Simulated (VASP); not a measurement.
Set up this calculation in VASP 6.6.1, as the native input.

| Property | Result |
| --- | --- |
| Task | single point |
| Functional | r2SCAN |
| Potentials or basis | VASP PAW PBE potentials, release 64 (Zr_sv, B) |
| Cutoff | 520 eV |
| k mesh | 8 × 8 × 8 |
| Occupations | gaussian, width 0.05 eV |
| Spin | no spin polarisation |
| Dipole correction | no |
| Further INCAR settings | ALGO = Normal; EDIFF = 1e-06; NBANDS = 16 |

Crystal: ZrB2.

```
Zr B
1.0
     3.15971    0.00000    0.00000
    -1.57986    2.73639    0.00000
     0.00000    0.00000    3.53181
Zr B
1 2
Direct
  0.00000 0.00000 0.00000
  0.33333 0.66667 0.50000
  0.66667 0.33333 0.50000
```

The input as run:

POSCAR

```
ZrB2
1.0
    3.1597105904      0.0000000000      0.0000000000
   -1.5798552952      2.7363896399      0.0000000000
    0.0000000000      0.0000000000      3.5318061562
Zr B
1 2
Direct
    0.0000000000      0.0000000000      0.0000000000
    0.3333333333      0.6666666667      0.5000000000
    0.6666666667      0.3333333333      0.5000000000
```

INCAR.step1

```
SYSTEM = ZrB2
PREC = Accurate
ENCUT = 520
ISMEAR = 0
SIGMA = 0.05
LREAL = .FALSE.
LASPH = .TRUE.
NELM = 60
NBANDS = 16
GGA = PE
ALGO = Normal
EDIFF = 1E-4
LWAVE = .TRUE.
LCHARG = .FALSE.
```

INCAR.step2

```
SYSTEM = ZrB2
PREC = Accurate
ENCUT = 520
EDIFF = 1E-6
ISMEAR = 0
SIGMA = 0.05
LREAL = .FALSE.
LASPH = .TRUE.
NELM = 60
ALGO = Normal
ISIF = 2
LWAVE = .FALSE.
LCHARG = .FALSE.
METAGGA = R2SCAN
LMIXTAU = .TRUE.
NBANDS = 16
ISTART = 1
```

KPOINTS

```
Automatic mesh
0
G
  8 8 8
  0 0 0
```

Potentials or basis: VASP PAW PBE potentials, release 64 (Zr_sv, B).

The run is started by

```sh
$ cat potpaw_PBE.64/Zr_sv/POTCAR potpaw_PBE.64/B/POTCAR > POTCAR
$ cp INCAR.step1 INCAR
$ mpirun -np 1 vasp_std > vasp.out
$ cp INCAR.step2 INCAR
$ mpirun -np 1 vasp_std > vasp.out
```

It gave:

* Pressure: 2.6 GPa
* Band gap on the k mesh: zero (bands 9 and 10 overlap by 0.67 eV)

Caveat: the PAW data sets were made with another functional, which shifts forces and pressure a little.

Wall time 31 s on 1 thread of Intel(R) Xeon(R) 6975P-C (Granite Rapids), on a shared host, peak memory 0.16 GiB.
